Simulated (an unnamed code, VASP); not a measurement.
# SnTe: VASP beside the unnamed code

```
Sn Te
1.0
     0.00000    3.22771    2.90026
     3.22771    0.00000    2.90026
     3.22771    3.22771    0.00000
Sn Te
1 1
Direct
  0.02726 0.97274 0.97274
  0.47464 0.52536 0.52536
```

Change from the starting cell: mode 4 frozen in at -0.170 Å, strain +e along z and -e/2 along x and y -0.0700.

Alike in both runs: task single point; functional LDA; k mesh 10 × 10 × 10; occupations gaussian, width 0.03 eV; no spin polarisation.

|  | VASP | unnamed code |
| --- | --- | --- |
| version | VASP 6.6.1 | unnamed code |
| potentials or method | VASP PAW LDA potentials, release 64 (Sn_d, Te) | scalar-relativistic, plane waves, PAW |
| plane-wave cutoff (eV) | 520 | 420 |
| valence electrons in the cell | 20 | 30 |

|  | VASP | unnamed code | unnamed code less VASP |
| --- | --- | --- | --- |
| gap on the k mesh at the Fermi level (eV) | 0.05 | 0.06 | +0.008 |
| least direct gap on the mesh (eV) | 0.25 | 0.24 | -0.006 |
| pressure (GPa) | 3.2 | 3.1 | -0.08 |
| traceless stress, the component that is largest in VASP (GPa) | 10.28 | 10.24 | -0.036 |
| rms of the force components (eV/Å) | 0.159 | 0.150 | -0.0096 |

LDA's correlation is that of Perdew and Zunger in VASP and of Perdew and Wang (1992) in the unnamed code. Atom by atom the forces differ by 0.010 eV/Å (rms over components). VASP's potentials hold 20 valence electrons a cell and the unnamed code's 30, so a difference there can come from the potentials and not from the codes.

Neither program's run includes spin-orbit coupling.

How long it took:

- unnamed code: 27 s of wall time on 1 thread of an Arm Neoverse N1, started by `dft run input.yaml --threads 1 --pin off --max-ram 2048MiB --backend cpu --events-out ev --progress --plain --runs-dir out`.

Each time is that of a single run on a shared host, so it is rough. A run may also have computed things that aren't shown. The unnamed code was a development build.
